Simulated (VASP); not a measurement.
# CsMgBiO3 (P1) in VASP: notebook

The runs below take CsMgBiO3 through single point, with PBE.

Program: VASP 6.6.1. These are calculated values, not measurements. Logs are shortened: lines on timing, memory, paths and dates and some standing lists are left out, and cuts for length are marked.

### 1 The cell of the first run

The typed cell holds 6 atoms: a = 5.301 Å, b = 5.301 Å, c = 5.301 Å, α = 74.73°, β = 74.73°, γ = 74.73°.

### 2 Single point, PBE

File INCAR:

```
SYSTEM = CsMgBiO3
  ALGO = Normal
  EDIFF = 1E-6
  ENCUT = 520
  GGA = PE
  GGA_COMPAT = .False.
  ISIF = 2
  ISMEAR = -1
  LASPH = .True.
  LCHARG = .False.
  LREAL = .False.
  LWAVE = .False.
  NBANDS = 31
  NELM = 120
  PREC = Accurate
  SIGMA = 0.01
```

File KPOINTS:

```
k-points
0
Gamma
  2 2 2
  0 0 0
```

File POSCAR:

```
CsMgBiO3
1.0
    3.2173530000      1.8575400000      3.7815360000
   -3.2173530000      1.8575400000      3.7815360000
    0.0000000000     -3.7150790000      3.7815360000
Cs Mg Bi O
1 1 1 3
Direct
    0.9164597222      0.9220985190      0.9115570558
    0.3066824924      0.3035243062      0.2916846551
    0.5661355117      0.5634236551      0.5693758692
    0.4884620654      0.9873762349      0.5067285720
    0.4990011378      0.4896726619      0.9895466906
    0.9993604633      0.5008223794      0.4733276567
```

Potentials or basis: VASP PAW PBE potentials, release 64 (Cs_sv, Mg, Bi_d, O).

Run with:

```bash
$ cat potpaw_PBE.64/Cs_sv/POTCAR potpaw_PBE.64/Mg/POTCAR potpaw_PBE.64/Bi_d/POTCAR potpaw_PBE.64/O/POTCAR > POTCAR
$ mpirun -np 1 vasp_std > vasp.out
```

OUTCAR:

```text
SYSTEM = CsMgBiO3
   EDIFF = 1E-6
   ENCUT = 520
   GGA = PE
   ISIF = 2
   ISMEAR = -1
   LASPH = .True.
   LREAL = .False.
   NELM = 120
   PREC = Accurate

 ion  position               nearest neighbor table
   1  0.916  0.922  0.912-
   2  0.307  0.304  0.292-   5 1.85   6 1.87   4 1.94   3 3.01   3 3.73
   3  0.566  0.563  0.569-   5 2.11   4 2.13   6 2.17   2 3.01   2 3.73
   4  0.488  0.987  0.507-   2 1.94   3 2.13
   5  0.499  0.490  0.990-   2 1.85   3 2.11
   6  0.999  0.501  0.473-   2 1.87   3 2.17

  LATTYP: Found a trigonal (rhomboedric) cell.
 ALAT       =     5.3011155897
 COS(alpha) =     0.2632962755

  Lattice vectors:

 A1 = (   3.2173530000,   1.8575400000,   3.7815360000)
 A2 = (  -3.2173530000,   1.8575400000,   3.7815360000)
 A3 = (   0.0000000000,  -3.7150790000,   3.7815360000)

Analysis of symmetry for initial positions (statically):
=====================================================================
 Subroutine PRICEL returns:
 Original cell was already a primitive cell.

 Routine SETGRP: Setting up the symmetry group for a
 trigonal (rhombohedral) supercell.

 Subroutine GETGRP returns: Found  1 space group operations
 (whereof  1 operations were pure point group operations)
 out of a pool of 12 trial point group operations.

The static configuration has the point symmetry C_1 .

Analysis of symmetry for dynamics (positions and initial velocities):
=====================================================================
 Subroutine PRICEL returns:
 Original cell was already a primitive cell.

 Routine SETGRP: Setting up the symmetry group for a
 trigonal (rhombohedral) supercell.

 Subroutine GETGRP returns: Found  1 space group operations
 (whereof  1 operations were pure point group operations)
 out of a pool of 12 trial point group operations.

The dynamic configuration has the point symmetry C_1 .

 Subroutine INISYM returns: Found  1 space group operations
 (whereof  1 operations are pure point group operations),
 and found     1 'primitive' translations

----------------------------------------------------------------------------------------

                                     Primitive cell

  volume of cell :     135.5989

  direct lattice vectors                    reciprocal lattice vectors
     3.217353000  1.857540000  3.781536000     0.155407256  0.089724419  0.088147595
    -3.217353000  1.857540000  3.781536000    -0.155407256  0.089724419  0.088147595
     0.000000000 -3.715079000  3.781536000     0.000000000 -0.179448837  0.088147619

  length of vectors
     5.301115892  5.301115892  5.301115590     0.199929700  0.199929700  0.199929707

  position of ions in fractional coordinates (direct lattice)
     0.916459722  0.922098519  0.911557056
     0.306682492  0.303524306  0.291684655
     0.566135512  0.563423655  0.569375869
     0.488462065  0.987376235  0.506728572
     0.499001138  0.489672662  0.989546691
     0.999360463  0.500822379  0.473327657

  ion indices of the primitive-cell ions
   primitive index   ion index
                 1           1
                 2           2
                 3           3
                 4           4
                 5           5
                 6           6

----------------------------------------------------------------------------------------

 KPOINTS: k-points

Automatic generation of k-mesh.
 Grid dimensions read from file:
 generate k-points for:    2    2    2

 Generating k-lattice:

  Cartesian coordinates                     Fractional coordinates (reciprocal lattice)
     0.077703628  0.044862209  0.044073797     0.500000000  0.000000000  0.000000000
    -0.077703628  0.044862209  0.044073797     0.000000000  0.500000000  0.000000000
     0.000000000 -0.089724419  0.044073809     0.000000000  0.000000000  0.500000000

  Length of vectors
     0.099964850  0.099964850  0.099964854

  Shift w.r.t. Gamma in fractional coordinates (k-lattice)
     0.000000000  0.000000000  0.000000000

 Subroutine IBZKPT returns following result:
 ===========================================

 Found      8 irreducible k-points:

 Following reciprocal coordinates:
            Coordinates               Weight
  0.000000  0.000000  0.000000      1.000000
  0.500000 -0.000000  0.000000      1.000000
 -0.000000  0.500000  0.000000      1.000000
  0.000000  0.000000  0.500000      1.000000
  0.500000  0.500000  0.000000      1.000000
  0.500000 -0.000000  0.500000      1.000000
 -0.000000  0.500000  0.500000      1.000000
  0.500000  0.500000  0.500000      1.000000
   k-points           NKPTS =      8   k-points in BZ     NKDIM =      8   number of bands    NBANDS=     31
   number of dos      NEDOS =    301   number of ions     NIONS =      6
   total plane-waves  NPLWV =  64000
   dimension x,y,z NGX =    40 NGY =   40 NGZ =   40
   dimension x,y,z NGXF=    80 NGYF=   80 NGZF=   80
   ions per type =               1   1   1   3
   NGX,Y,Z   is equivalent  to a cutoff of  12.54, 12.54, 12.54 a.u.
   NGXF,Y,Z  is equivalent  to a cutoff of  25.09, 25.09, 25.09 a.u.
 SYSTEM =  CsMgBiO3
   PREC   = accura    normal or accurate (medium, high low for compatibility)
   ISTART =      0    job   : 0-new  1-cont  2-samecut
   ICHARG =      2    charge: 1-file 2-atom 10-const
   ISPIN  =      1    spin polarized calculation?
   LNONCOLLINEAR =      F non collinear calculations
   LSORBIT =      F    spin-orbit coupling
   LASPH  =      T    aspherical Exc in radial PAW
   ENCUT  =  520.0 eV  38.22 Ry    6.18 a.u.   9.86  9.86  9.86*2*pi/ulx,y,z
   NELM   =    120;   NELMIN=  2; NELMDL= -5     # of ELM steps
   EDIFF  = 0.1E-05   stopping-criterion for ELM
   LREAL  =      F    real-space projection
   EDIFFG = 0.1E-04   stopping-criterion for IOM
   NSW    =      0    number of steps for IOM
   IBRION =     -1    ionic relax: 0-MD 1-quasi-New 2-CG
   NFREE  =      0    steps in history (QN), initial steepest desc. (CG)
   ISIF   =      2    stress and relaxation
   ISYM   =      2    0-nonsym 1-usesym 2-fastsym
   POTIM  = 0.5000    time-step for ionic-motion
   TEBEG  =    0.0;   TEEND  =   0.0 temperature during run
   PSTRESS=    0.0 pullay stress
   NELECT =      44.0000    total number of electrons
   NUPDOWN=      -1.0000    fix difference up-down
   EMIN   =  10.00;   EMAX   =-10.00  energy-range for DOS
   EFERMI =   0.00;   METHOD = LEGACY
   ISMEAR =    -1;   SIGMA  =   0.01  broadening in eV -4-tet -1-fermi 0-gaus
   EFERMI_NEDOS =   21; number of points for ismear=-14 and -15
   IALGO  =     38    algorithm
   IMIX   =      4    mixing-type and parameters
     AMIX     =   0.40;   BMIX     =  1.00
     AMIX_MAG =   1.60;   BMIX_MAG =  1.00
  volume/ion in A,a.u.               =      22.60       152.51
  Fermi-wavevector in a.u.,A,eV,Ry     =   1.124968  2.125882 17.218904  1.265554
  Thomas-Fermi vector in A             =   2.261643
   LORBIT       =      0    0 simple, 1 ext, 2 COOP (PROOUT), +10 PAW based schemes
   GGA     = PE    functional components
   LHFCALC =     F    Hartree Fock is set to
   AEXX    =    0.0000 exact exchange contribution
   IVDW    =     0    specifies the selected vdW correction
   LEPSILON=     F    determine dielectric tensor
   LRPA    =     F    only Hartree local field effects (RPA)
 non-spin polarized calculation
  energy-cutoff  :      520.00
  volume of cell :      135.60
 maximum number of plane-waves:      3662
 NGX is ok and might be reduce to    40

 number of electron      43.9999996 magnetization

 Free energy of the ion-electron system (eV)
  ---------------------------------------------------
  ext. energy  EPLUGINS =         0.00000000
  ---------------------------------------------------
  free energy    TOTEN  =       -30.23378768 eV

  energy without entropy =      -30.23378768  energy(sigma->0) =      -30.23378768

 E-fermi :   2.1307     XC(G=0):  -8.4799

 val. band max:        1.8257791328   @ k =   0.5000   0.5000   0.5000
 cond. band min:       4.3693569600   @ k =   0.5000   0.5000   0.5000
 fundamental gap:      2.5435778273
 Fermi energy:         2.1307449289

 k-point     1 :       0.0000    0.0000    0.0000
  band No.  band energies     occupation
      1     -20.5104      2.00000
      2     -20.4737      2.00000
      3     -20.3409      2.00000
      4     -20.3021      2.00000
      5     -20.2806      2.00000
      6     -18.7989      2.00000
[... 23 lines left out ...]
     30       9.5303      0.00000
     31       9.7107      0.00000

 k-point     2 :       0.5000   -0.0000    0.0000
  band No.  band energies     occupation
      1     -20.5099      2.00000
      2     -20.4673      2.00000
      3     -20.3414      2.00000
      4     -20.3026      2.00000
      5     -20.2813      2.00000
      6     -18.7813      2.00000
[... 23 lines left out ...]
     30       9.5845      0.00000
     31       9.6680      0.00000

 k-point     3 :      -0.0000    0.5000    0.0000
  band No.  band energies     occupation
      1     -20.5071      2.00000
      2     -20.4693      2.00000
      3     -20.3408      2.00000
      4     -20.3030      2.00000
      5     -20.2810      2.00000
      6     -18.7816      2.00000
[... 23 lines left out ...]
     30       9.5322      0.00000
     31       9.6047      0.00000

 k-point     4 :       0.0000    0.0000    0.5000
  band No.  band energies     occupation
      1     -20.5029      2.00000
      2     -20.4730      2.00000
      3     -20.3411      2.00000
      4     -20.3028      2.00000
      5     -20.2811      2.00000
      6     -18.7827      2.00000
[... 23 lines left out ...]
     30       9.5243      0.00000
     31       9.6550      0.00000

 k-point     5 :       0.5000    0.5000    0.0000
  band No.  band energies     occupation
      1     -20.5070      2.00000
      2     -20.4615      2.00000
      3     -20.3427      2.00000
      4     -20.3030      2.00000
      5     -20.2814      2.00000
      6     -18.7732      2.00000
[... 23 lines left out ...]
     30       9.5473      0.00000
     31       9.6370      0.00000

 k-point     6 :       0.5000   -0.0000    0.5000
  band No.  band energies     occupation
      1     -20.5022      2.00000
      2     -20.4656      2.00000
      3     -20.3428      2.00000
      4     -20.3037      2.00000
      5     -20.2808      2.00000
      6     -18.7732      2.00000
[... 23 lines left out ...]
     30       9.5758      0.00000
     31       9.6427      0.00000

 k-point     7 :      -0.0000    0.5000    0.5000
  band No.  band energies     occupation
      1     -20.4977      2.00000
      2     -20.4694      2.00000
      3     -20.3420      2.00000
      4     -20.3025      2.00000
      5     -20.2821      2.00000
      6     -18.7735      2.00000
[... 23 lines left out ...]
     30       9.5481      0.00000
     31       9.5960      0.00000

 k-point     8 :       0.5000    0.5000    0.5000
  band No.  band energies     occupation
      1     -20.4968      2.00000
      2     -20.4612      2.00000
      3     -20.3453      2.00000
      4     -20.3029      2.00000
      5     -20.2812      2.00000
      6     -18.7719      2.00000
[... 23 lines left out ...]
     30       9.9579      0.00000
     31       9.9938      0.00000

------------------------ aborting loop because EDIFF is reached ----------------------------------------

  FORCE on cell =-STRESS in cart. coord.  units (eV):
  Direction    XX          YY          ZZ          XY          YZ          ZX
  --------------------------------------------------------------------------------------
  -------------------------------------------------------------------------------------
  Total       -0.3124896      0.8615490      0.7357802      0.3070480     -0.3647325     -0.3401169
  in kB       -3.6922400     10.1796835      8.6936547      3.6279435     -4.3095180     -4.0186712
  external PRESSURE =       5.0603661 kB  Pullay stress =       0.0000000 kB

 VOLUME and BASIS-vectors are now :
 -----------------------------------------------------------------------------
  energy-cutoff  :      520.00
  volume of cell :      135.60
      direct lattice vectors                 reciprocal lattice vectors
     3.217353000  1.857540000  3.781536000     0.155407256  0.089724419  0.088147595
    -3.217353000  1.857540000  3.781536000    -0.155407256  0.089724419  0.088147595
     0.000000000 -3.715079000  3.781536000     0.000000000 -0.179448837  0.088147619

 POSITION                                       TOTAL-FORCE (eV/Angst)
 -----------------------------------------------------------------------------------
     -0.01814      0.02869     10.39966         0.075661     -0.042011     -0.034796
      0.01016      0.04985      3.41054         0.506278     -0.721707     -0.055577
      0.00872     -0.01708      6.42458         0.124198      0.537088      1.373217
     -1.60518      0.85889      7.49715         0.225886     -0.064428     -0.539529
      0.03001     -1.83974      7.48071         0.114584      0.994148     -0.240265
      1.60397      1.02820      7.46290        -1.046607     -0.703090     -0.503050
 -----------------------------------------------------------------------------------
    total drift:                               -0.000157     -0.000507     -0.000347

  FREE ENERGIE OF THE ION-ELECTRON SYSTEM (eV)
  ---------------------------------------------------
  free  energy   TOTEN  =       -30.2337876800 eV

  energy  without entropy=      -30.2337876800  energy(sigma->0) =      -30.23378768
```

Wall time 39 s (1 thread of Intel Xeon 8481C, shared host); peak memory 0.26 GiB.

Results:

```
Free energy            : -30.2338 eV
Pressure               : 0.5 GPa
Largest force          : 1.480 eV/Å
Band gap on the k mesh : 2.54 eV
```

Forces on the atoms (eV/Å):
```
Cs   0.076 -0.042 -0.035
Mg   0.506 -0.722 -0.056
Bi   0.124  0.537  1.373
O    0.226 -0.064 -0.540
O    0.115  0.994 -0.240
O   -1.047 -0.703 -0.503
```

Caveat: the k points lie up to 0.63 Å⁻¹ apart; spin-orbit coupling is left out, which moves the levels of the heavy elements; forces of over 1 eV/Å act on the atoms, so gaps and moduli don't describe the material at rest. A k mesh can miss the band edges.

### 3 Single point, PBE

This run uses another cell than the first one, of 22.42 Å³/atom.

File INCAR:

```
SYSTEM = CsMgBiO3
ALGO     = Normal         ! electronic algorithm
EDIFF    = 1E-6           ! SCF threshold, eV
ENCUT    = 520            ! plane-wave cutoff, eV
GGA      = PE             ! functional
GGA_COMPAT= .False.      
ISIF     = 2              ! what is computed and relaxed
ISMEAR   = -1             ! smearing method
LASPH    = .True.         ! aspherical terms in the spheres
LCHARG   = .False.        ! write CHGCAR
LREAL    = .False.        ! projectors in reciprocal space
LWAVE    = .False.        ! write WAVECAR
NBANDS   = 31             ! bands
NELM     = 120            ! most SCF steps
PREC     = Accurate       ! precision mode
SIGMA    = 0.01           ! smearing width, eV
```

KPOINTS is that of step 2.

File POSCAR:

```
CsMgBiO3
1.0
    3.2089610000      1.8526940000      3.7716720000
   -3.2089610000      1.8526940000      3.7716720000
    0.0000000000     -3.7053890000      3.7716720000
Cs Mg Bi O
1 1 1 3
Direct
    0.9172078766      0.9253444666      0.9096185774
    0.3115062983      0.2967145946      0.2876316627
    0.5681779659      0.5623636229      0.5717050540
    0.4912112925      0.9906299517      0.5129292449
    0.5068960592      0.4927999079      0.9866631331
    0.9977863538      0.5056990395      0.4701186211
```

Potentials or basis: VASP PAW PBE potentials, release 64 (Cs_sv, Mg, Bi_d, O).

Run with:

```bash
$ cat potpaw_PBE.64/Cs_sv/POTCAR potpaw_PBE.64/Mg/POTCAR potpaw_PBE.64/Bi_d/POTCAR potpaw_PBE.64/O/POTCAR > POTCAR
$ mpirun -np 1 vasp_std > vasp.out
```

Wall time 28 s (1 thread of Intel Xeon 8481C, shared host); peak memory 0.26 GiB.

It converged, with:

```yaml
Free_energy: -30.2321 eV
Pressure: 0.5 GPa
Largest_force: 1.419 eV/Å
Band_gap_on_the_k_mesh: 2.57 eV
```

Forces on the atoms (eV/Å):
```
Cs   0.147 -0.070 -0.041
Mg  -0.066 -0.654  0.210
Bi  -0.111  0.878  1.109
O    0.305 -0.085 -0.639
O    0.157  0.322 -0.130
O   -0.432 -0.391 -0.510
```

Stress tensor (GPa, compression positive):
```
-0.52 -0.08  0.05
-0.08  1.13 -0.85
 0.05 -0.85  0.99
```

Levels at points of the mesh, in eV from the valence-band top:
| k point | band 19 | band 20 | band 21 | band 22 | band 23 | band 24 | band 25 | band 26 |
| --- | --- | --- | --- | --- | --- | --- | --- | --- |
| (0.00, 0.00, 0.00) | -1.64 | -1.30 | -1.24 | -0.83 | 2.77 | 4.51 | 4.68 | 5.33 |
| (0.50, 0.00, 0.00) | -1.71 | -1.28 | -1.23 | -0.84 | 2.99 | 4.31 | 4.85 | 5.35 |
| (0.00, 0.50, 0.00) | -1.71 | -1.28 | -1.21 | -0.91 | 2.97 | 4.25 | 4.86 | 5.11 |
| (0.00, 0.00, 0.50) | -1.69 | -1.48 | -1.10 | -1.06 | 3.00 | 4.44 | 4.78 | 5.17 |
| (0.50, 0.50, 0.00) | -1.65 | -1.36 | -0.98 | -0.34 | 2.88 | 3.45 | 4.09 | 5.33 |
| (0.50, 0.00, 0.50) | -1.57 | -1.28 | -1.12 | -0.44 | 2.85 | 3.64 | 4.09 | 5.16 |
| (0.00, 0.50, 0.50) | -1.62 | -1.24 | -1.17 | -0.43 | 2.95 | 3.47 | 4.06 | 5.06 |
| (0.50, 0.50, 0.50) | -1.26 | -1.20 | -0.77 | 0.00 | 2.57 | 2.58 | 2.79 | 4.01 |

Caveat: the k points lie up to 0.63 Å⁻¹ apart; spin-orbit coupling is left out, which moves the levels of the heavy elements; forces of over 1 eV/Å act on the atoms, so gaps and moduli don't describe the material at rest.
